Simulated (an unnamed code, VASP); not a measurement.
**One calculation of As, two programs**

INCAR

```
SYSTEM = As
ALGO = Normal ; EDIFF = 1E-6
EDIFFG = -0.04 ; ENCUT = 600
GGA = PE ; IBRION = 2
ISIF = 3 ; ISMEAR = 0
LASPH = .TRUE. ; LCHARG = .FALSE.
LREAL = .FALSE. ; LWAVE = .FALSE.
NELM = 100 ; NSW = 90
PREC = Accurate ; SIGMA = 0.1
```

Contents of KPOINTS:

```
k-points
0
G
  4 4 4
  0 0 0
```

File POSCAR:

```
As
1.0
    5.7225020800      0.0000000000      0.0000000000
    0.0000000000      5.7225020800      0.0000000000
    0.0000000000      0.0000000000      5.7225020800
As
12
Direct
    0.0000000000      0.0000000000      0.0000000000
    0.5000000000      0.0000000000      0.5000000000
    0.5000000000      0.5000000000      0.0000000000
    0.0000000000      0.5000000000      0.5000000000
    0.6190059900      0.8809940100      0.1190059900
    0.8809940100      0.1190059900      0.6190059900
    0.1190059900      0.6190059900      0.8809940100
    0.3809940100      0.3809940100      0.3809940100
    0.6190059900      0.6190059900      0.6190059900
    0.8809940100      0.3809940100      0.1190059900
    0.1190059900      0.8809940100      0.3809940100
    0.3809940100      0.1190059900      0.8809940100
```

Input for the unnamed code:

```yaml
crystal:
  lattice:
    - [5.72250208, 0.0, 0.0]
    - [0.0, 5.72250208, 0.0]
    - [0.0, 0.0, 5.72250208]
  atoms:
    - { symbol: As, position: [0.0, 0.0, 0.0] }
    - { symbol: As, position: [0.5, 0.0, 0.5] }
    - { symbol: As, position: [0.5, 0.5, 0.0] }
    - { symbol: As, position: [0.0, 0.5, 0.5] }
    - { symbol: As, position: [0.61900599, 0.88099401, 0.11900599] }
    - { symbol: As, position: [0.88099401, 0.11900599, 0.61900599] }
    - { symbol: As, position: [0.11900599, 0.61900599, 0.88099401] }
    - { symbol: As, position: [0.38099401, 0.38099401, 0.38099401] }
    - { symbol: As, position: [0.61900599, 0.61900599, 0.61900599] }
    - { symbol: As, position: [0.88099401, 0.38099401, 0.11900599] }
    - { symbol: As, position: [0.11900599, 0.88099401, 0.38099401] }
    - { symbol: As, position: [0.38099401, 0.11900599, 0.88099401] }
basis:
  ecutwfc: 420
kpoints:
  mp_grid: { grid: [4, 4, 4] }
hamiltonian:
  xc: pbe
scf:
  occupations: { method: gaussian, width: 0.1 }
  lower_state_search: "off"
output:
  forces: true
  stress: true
  eigenvalues: true
relax:
  adjacent_minimum: "off"
  f_tol: 0.04
  max_steps: 70
  cell: { stress_tol: 0.4 }
```

Alike in both runs: task relaxation of cell and atoms; functional PBE; k mesh 4 × 4 × 4; occupations gaussian, width 0.1 eV; no spin polarisation.

```csv
,VASP,unnamed code
version,VASP 6.6.1,unnamed code
potentials or method,"VASP PAW PBE potentials, release 64 (As), cutoff 600 eV","scalar-relativistic, plane waves, PAW"
valence electrons in the cell,60,180
```

```tsv
	VASP	unnamed code	unnamed code less VASP
gap on the k mesh at the Fermi level, each at its own relaxed structure (eV)	none	none	-
relaxed volume (Å³/atom)	22.61	22.51	-0.100
relaxed cell length with the largest relative difference (Å)	6.474	6.464	-0.0096
```

A gap of «none» marks a metal or a gap that the smearing closes. VASP's potentials hold 60 valence electrons a cell and the unnamed code's 180, so a difference there can come from the potentials and not from the codes.

Noted on VASP's run: the volume moved by over 15 %.

Cost of the runs:

|  | unnamed code | VASP |
| --- | --- | --- |
| wall time | 83 s | not given |
| run on | 1 thread | 1 core |
| processor | Intel Xeon 6975P-C (Granite Rapids) | AMD EPYC 9R45 (Zen 5) |
| launch command | `dft run input.yaml --threads 1 --pin off --max-ram 2560MiB --backend cpu --events-out ev --progress --plain --runs-dir out` | `mpirun -np 1 vasp_std > vasp.out` |

Each run was timed once on a shared host, so it is rough. The unnamed code's time covers its whole relaxation, of 9 steps. The unnamed code was a development build.
